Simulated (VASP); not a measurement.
Wanted: the native input for a VASP 6.6.1 run.

| Property | Result |
| --- | --- |
| Task | relaxation of cell and atoms |
| Functional | LDA |
| Potentials or basis | VASP PAW LDA potentials, release 64 (Cu) |
| Cutoff | 600 eV |
| k mesh | 20 × 20 × 20 |
| Occupations | fermi-dirac, width 0.15 eV |
| Spin | no spin polarisation |
| Target pressure | 5 GPa |
| Dipole correction | no |
| Further INCAR settings | ALGO = Normal; EDIFF = 1e-07; IBRION = 2; EDIFFG = -0.001; NSW = 80; ISIF = 3 |

The structure of Cu lies in POSCAR:

```
Cu
1.0
    0.0000000000      1.7594038554      1.7594038554
    1.7594038554      0.0000000000      1.7594038554
    1.7594038554      1.7594038554      0.0000000000
Cu
1
Direct
    0.0000000000      0.0000000000      0.0000000000
```

These files were run (other wordings do the same):

INCAR

```
  PREC = Accurate
  ENCUT = 600
  EDIFF = 1E-7
  ISMEAR = -1
  SIGMA = 0.15
  LREAL = F
  LASPH = T
  NELM = 120
  ALGO = Normal
  ISIF = 3
  LWAVE = F
  LCHARG = F
  IBRION = 2
  NSW = 80
  EDIFFG = -0.001
  PSTRESS = 50.0
  GGA_COMPAT = F
  NELMIN = 4
```

KPOINTS

```
Automatic mesh
0
Gamma
  20 20 20
```

Potentials or basis: VASP PAW LDA potentials, release 64 (Cu).

Launch:

```bash
$ cat potpaw_LDA.64/Cu/POTCAR > POTCAR
$ mpirun -np 1 vasp_std > vasp.out
```

Results of the run:

The relaxed volume is 10.67 Å³/atom. The relaxed cell is a = 2.471 Å, b = 2.471 Å, c = 2.471 Å, α = 60.00°, β = 60.00°, γ = 60.00°, the space group after relaxing (to 0.1 Å) is Fm-3m (No. 225) and the energy change on relaxing (the run minimises the enthalpy) is +4.0 meV/atom. The ionic steps are 3, the pressure after relaxing is 5.0 GPa and the band gap on the k mesh is zero (an odd number of electrons rules out a gap without spin polarisation).

Caveat: the cell is relaxed towards a set pressure, so the run minimises the enthalpy, not the energy.

Run time: 49 s on 1 thread of Intel Xeon 8481C, with other jobs on the host, peak memory 0.15 GiB.
